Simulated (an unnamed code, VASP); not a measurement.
## SnGe5 in VASP and in the unnamed code

The input INCAR:

```
  ALGO = Normal
  EDIFF = 1E-7
  EDIFFG = -0.04
  ENCUT = 600
  GGA = PE
  IBRION = 2
  ISIF = 3
  ISMEAR = 0
  LASPH = True
  LCHARG = False
  LREAL = False
  LWAVE = False
  NELM = 80
  NSW = 90
  PREC = Accurate
  SIGMA = 0.1
```

Contents of KPOINTS:

```
k-points
0
Gamma
  4 4 4
```

File POSCAR:

```
SnGe5
1.0
    2.0985165200     -6.2955495500      0.0000000000
    2.0985165200      6.2955495500      0.0000000000
    0.0000000000      0.0000000000      4.7116210600
Sn Ge
1 5
Direct
    0.0000000000      0.0000000000      0.0000000000
    0.5000000000      0.5000000000      0.5000000000
    0.3333333300      0.6666666700      0.0000000000
    0.1666666700      0.8333333300      0.5000000000
    0.8333333300      0.1666666700      0.5000000000
    0.6666666700      0.3333333300      0.0000000000
```

Input for the unnamed code:

```yaml
crystal:
  lattice:
    - [2.09851652, -6.29554955, 0.0]
    - [2.09851652, 6.29554955, 0.0]
    - [0.0, 0.0, 4.71162106]
  atoms:
    - { symbol: Sn, position: [0.0, 0.0, 0.0] }
    - { symbol: Ge, position: [0.5, 0.5, 0.5] }
    - { symbol: Ge, position: [0.33333333, 0.66666667, 0.0] }
    - { symbol: Ge, position: [0.16666667, 0.83333333, 0.5] }
    - { symbol: Ge, position: [0.83333333, 0.16666667, 0.5] }
    - { symbol: Ge, position: [0.66666667, 0.33333333, 0.0] }
basis:
  ecutwfc: 420
kpoints:
  mp_grid: { grid: [4, 4, 4] }
hamiltonian:
  xc: pbe
scf:
  occupations: { method: gaussian, width: 0.1 }
  lower_state_search: "off"
output:
  forces: true
  stress: true
  eigenvalues: true
relax:
  adjacent_minimum: "off"
  f_tol: 0.04
  max_steps: 70
  cell: { stress_tol: 0.4 }
```

Alike in both runs: task relaxation of cell and atoms; functional PBE; k mesh 4 × 4 × 4; occupations gaussian, width 0.1 eV; no spin polarisation.

|  | VASP | unnamed code |
| --- | --- | --- |
| version | VASP 6.6.1 | unnamed code |
| potentials or method | VASP PAW PBE potentials, release 64 (Sn_d, Ge_d) | scalar-relativistic, plane waves, PAW |
| plane-wave cutoff (eV) | 600 | 420 |
| valence electrons in the cell | 84 | 84 |

```csv
,VASP,unnamed code,unnamed code less VASP
"gap on the k mesh at the Fermi level, each at its own relaxed structure (eV)",none,none,-
relaxed volume (Å³/atom),20.99,20.91,-0.077
relaxed length of the cell vector where the two differ most in proportion (Å),6.855,6.828,-0.0265
```

A gap of «none» marks a metal or a gap that the smearing closes.

The k mesh is coarse, so the values compare programs but aren't converged.

How long it took:

- unnamed code: 26 s of wall time on 1 thread of an Intel Xeon 6975P-C (Granite Rapids), started by `dft run input.yaml --threads 1 --pin off --max-ram 2560MiB --backend cpu --events-out ev --progress --plain --runs-dir out`.

Each run was timed once on a host shared with other jobs, which can slow it. The unnamed code's time covers its whole relaxation, of 6 steps. The unnamed code was a development build.
